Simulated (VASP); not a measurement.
A run of VASP 6.6.1 is set up as follows.

The input INCAR:

```
PREC = Accurate ; ENCUT = 520
EDIFF = 1E-7 ; ISMEAR = -1
SIGMA = 0.08 ; LREAL = F
LASPH = T ; NELM = 100
ALGO = Normal ; ISIF = 2
LWAVE = F ; LCHARG = F
LDIPOL = T ; IDIPOL = 3
DIPOL = 0.5 0.5 0.500 ; GGA = PE
NBANDS = 39
```

The input KPOINTS:

```
regular mesh
0
Gamma
  12 12 1
```

File POSCAR:

```
Pt
1.0
    2.8080030017      0.0000000000      0.0000000000
    0.0000000000      2.8080030017      0.0000000000
    0.0000000000      0.0000000000     22.8143000000
Pt
6
Direct
    0.2500000000      0.2500000000      0.2849089941
    0.7500000000      0.7500000000      0.3698160281
    0.2500000000      0.2500000000      0.4564641993
    0.7500000000      0.7500000000      0.5435358005
    0.2500000000      0.2500000000      0.6301839717
    0.7500000000      0.7500000000      0.7150910059
```

Potentials or basis: VASP PAW PBE potentials, release 64 (Pt).

The run is started by

```console
$ cat potpaw_PBE.64/Pt/POTCAR > POTCAR
$ mpirun -np 1 vasp_std > vasp.out
```

(1) Estimate the largest force.

(2) Estimate the band gap on the k mesh.

Results:

(1) 0.018 eV/Å.

(2) zero (bands 30 and 31 overlap by 1.41 eV).

Caveat: spin-orbit coupling is left out, which moves the levels of the heavy elements.

Cost: the PBE single point behind this (6 atoms in its input) took 3.1 min of wall time on one MPI rank of Intel Xeon 6975P-C (Granite Rapids). The host was shared with other jobs, which can slow a run.
